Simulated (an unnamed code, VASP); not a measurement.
# Al2O3 in VASP and in the unnamed code

The input INCAR:

```
  PREC = Accurate
  ENCUT = 600
  EDIFF = 1E-6
  ISMEAR = 0
  SIGMA = 0.01
  LREAL = False
  LASPH = True
  NELM = 60
  ALGO = Normal
  ISIF = 3
  LWAVE = False
  LCHARG = False
  GGA = PS
  IVDW = 12
  IBRION = 2
  NSW = 60
  EDIFFG = -0.005
```

The input KPOINTS:

```
Automatic mesh
0
Gamma
  12 12 4
```

Contents of POSCAR:

```
Al2O3
1.0
    3.0174830000      0.0000000000      0.0000000000
   -1.5087410000      2.6132170000      0.0000000000
    0.0000000000      0.0000000000      7.5746360000
Al O
2 3
Direct
    0.0000000000      0.0000000000      0.2779510000
    0.0000000000      0.0000000000      0.7220490000
    0.3333333333      0.6666666667      0.1994540000
    0.6666666667      0.3333333333      0.8005460000
    0.0000000000      0.0000000000      0.5000000000
```

Input for the unnamed code:

```yaml
crystal:
  lattice:
    - [3.017483, 0.0, 0.0]
    - [-1.508741, 2.613217, 0.0]
    - [0.0, 0.0, 7.574636]
  atoms:
    - { symbol: Al, position: [0.0, 0.0, 0.277951] }
    - { symbol: Al, position: [0.0, 0.0, 0.722049] }
    - { symbol: O, position: [0.3333333333333333, 0.6666666666666666, 0.199454] }
    - { symbol: O, position: [0.6666666666666666, 0.3333333333333333, 0.800546] }
    - { symbol: O, position: [0.0, 0.0, 0.5] }
basis:
  ecutwfc: 550.0
kpoints:
  mp_grid:
    grid: [12, 12, 4]
hamiltonian:
  xc: pbesol
  dispersion: d3bj
scf:
  occupations:
    method: fixed
relax:
  f_tol: 0.005
  max_steps: 40
  cell: {}
```

Alike in both runs: task relaxation of cell and atoms; functional PBEsol; dispersion D3(BJ); k mesh 12 × 12 × 4; no spin polarisation.

```csv
,VASP,unnamed code
version,VASP 6.6.1,unnamed code
potentials or method,"VASP PAW PBE potentials, release 64 (Al, O), cutoff 600 eV","plane waves, PAW"
occupations,"gaussian, width 0.01 eV",fixed
valence electrons in the cell,24,24
```

|  | VASP | unnamed code | unnamed code less VASP |
| --- | --- | --- | --- |
| relaxed volume (Å³/atom) | 11.15 | 11.22 | +0.063 |
| relaxed length of the cell vector where the two differ most in proportion (Å) | 7.275 | 7.314 | +0.0391 |

VASP's potentials were made for PBE, not for PBEsol.
